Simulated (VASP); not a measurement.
A run of VASP 6.6.1:

Contents of INCAR:

```
SYSTEM = Be
ALGO = Normal
EDIFF = 1E-6
ENCUT = 520
GGA = PE
GGA_COMPAT = .FALSE.
ISIF = 2
ISMEAR = -1
ISPIN = 2
ISYM = 0
LASPH = .TRUE.
LCHARG = .FALSE.
LORBIT = 11
LREAL = .FALSE.
LWAVE = .FALSE.
MAGMOM = 0.01
NBANDS = 11
NELM = 200
PREC = Accurate
SIGMA = 0.01
```

The input KPOINTS:

```
k-points
0
G
  1 1 1
  0 0 0
```

Contents of POSCAR:

```
Be
1.0
   14.0000000000      0.0000000000      0.0000000000
    0.0000000000     14.4000000000      0.0000000000
    0.0000000000      0.0000000000     14.8000000000
Be
1
Direct
    0.5000000000      0.5000000000      0.5000000000
```

Potentials or basis: VASP PAW PBE potentials, release 64 (Be).

Run with:

```sh
$ cat potpaw_PBE.64/Be/POTCAR > POTCAR
$ mpirun -np 1 vasp_gam > vasp.out
```

Hardware: 1 thread of Intel(R) Xeon(R) Processor (Emerald Rapids), with other jobs on the host.

Q: Estimate the wall time of this run.

A: Wall time 6.3 min on 1 thread of Intel(R) Xeon(R) Processor (Emerald Rapids) (shared host), peak memory 2.6 GiB. Counts: scf iterations 16, k points 1.
